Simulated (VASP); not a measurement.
Crystal: TePb.

```
Pb Te
1.0
     4.00229    0.00000    0.00000
     0.00000    4.00229    0.00000
     0.00000    0.00000    4.00229
Pb Te
1 1
Direct
  0.00000 0.00000 0.00000
  0.50000 0.50000 0.50000
```

| Quantity | Value |
| --- | --- |
| Program | VASP 6.6.1 |
| Task | relaxation of cell and atoms |
| Functional | PBEsol-based global hybrid with 25 % exact exchange |
| Potentials or basis | VASP PAW PBE potentials, release 64 (Pb_d, Te) |
| Cutoff | 500 eV |
| k mesh | 4 × 4 × 4 |
| Occupations | fermi-dirac, width 0.05 eV |
| Spin | no spin polarisation |

At the start: pressure -2.4 GPa; volume 32.05 Å³/atom.

Q: How do energy, volume and symmetry change on relaxing?

A: Over 4 steps the energy falls by 12.4 meV/atom and the volume is 30.50 Å³/atom (-4.8 %); space group Pm-3m (No. 221, to 0.1 Å) before and after.

Step by step:
| step | energy change (eV) | largest force (eV/Å) | pressure (GPa) | volume (Å³) |
| --- | --- | --- | --- | --- |
| 1 | 0.0000 | 0.0000 | -2.40 | 64.11 |
| 2 | -0.0210 | 0.0000 | 1.06 | 59.76 |
| 3 | -0.0249 | 0.0000 | 0.06 | 60.93 |
| 4 | -0.0248 | 0.0000 | -0.03 | 61.00 |

Final structure:
```
CELL_PARAMETERS angstrom
3.93656 0.00000 0.00000
0.00000 3.93656 0.00000
0.00000 0.00000 3.93656
ATOMIC_POSITIONS crystal
Pb 0.00000 0.00000 0.00000
Te 0.50000 0.50000 0.50000
```

Caveat: the k points lie up to 0.40 Å⁻¹ apart in the final cell, too coarse for converged energies and pressures of a metal; the PAW data sets were made with another functional, which shifts forces and pressure a little.

The VASP run behind this (2 atoms in its input) took 16 min on 8 MPI ranks of AMD EPYC 7R43 (Zen 3). The command was `mpirun -np 8 vasp_std > vasp.out`. The host was shared with other jobs.
